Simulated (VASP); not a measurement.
Input of a VASP 6.6.1 run:

File INCAR:

```
SYSTEM = MgS
  PREC = Accurate
  ENCUT = 520
  EDIFF = 1E-6
  ISMEAR = 1
  SIGMA = 0.1
  LREAL = .False.
  LASPH = .True.
  NELM = 120
  ALGO = Normal
  ISIF = 2
  LWAVE = .False.
  LCHARG = .False.
  GGA = CA
  NBANDS = 16
  GGA_COMPAT = .False.
  NELMDL = -8
```

File KPOINTS:

```
Automatic mesh
0
Gamma
  4 4 4
  0 0 0
```

File POSCAR:

```
MgS
1.0
    0.0000000000      2.8331200000      2.8331200000
    2.8331200000      0.0000000000      2.8331200000
    6.2435902692      6.2435902692     -0.5773502692
Mg S
2 2
Direct
    0.0000000000      0.0000000000      0.0000000000
    0.0441921932      0.0441921932      0.4337117102
    0.7831441449      0.7831441449      0.3252837827
    0.8273363381      0.8273363381      0.7589954929
```

Potentials or basis: VASP PAW LDA potentials, release 64 (Mg, S).

Command:

```console
$ cat potpaw_LDA.64/Mg/POTCAR potpaw_LDA.64/S/POTCAR > POTCAR
$ mpirun -np 1 vasp_std > vasp.out
```

Question: What does it give for the largest force?

Answer: 2.546 eV/Å.

Question: Predict the band gap on the k mesh.

Answer: 0.03 eV.

Forces on the atoms (eV/Å):
```
Mg  -1.470 -1.470  1.470
Mg   0.517  0.517 -0.517
S   -0.444 -0.444  0.444
S    1.397  1.397 -1.397
```

Caveat: the k points lie up to 0.46 Å⁻¹ apart; semilocal functionals underestimate gaps, and a narrow one can read as zero.

The LDA single point behind this (4 atoms in its input) needed 36 s of wall time on one MPI rank of Intel Xeon 8481C. The host was shared with other jobs.
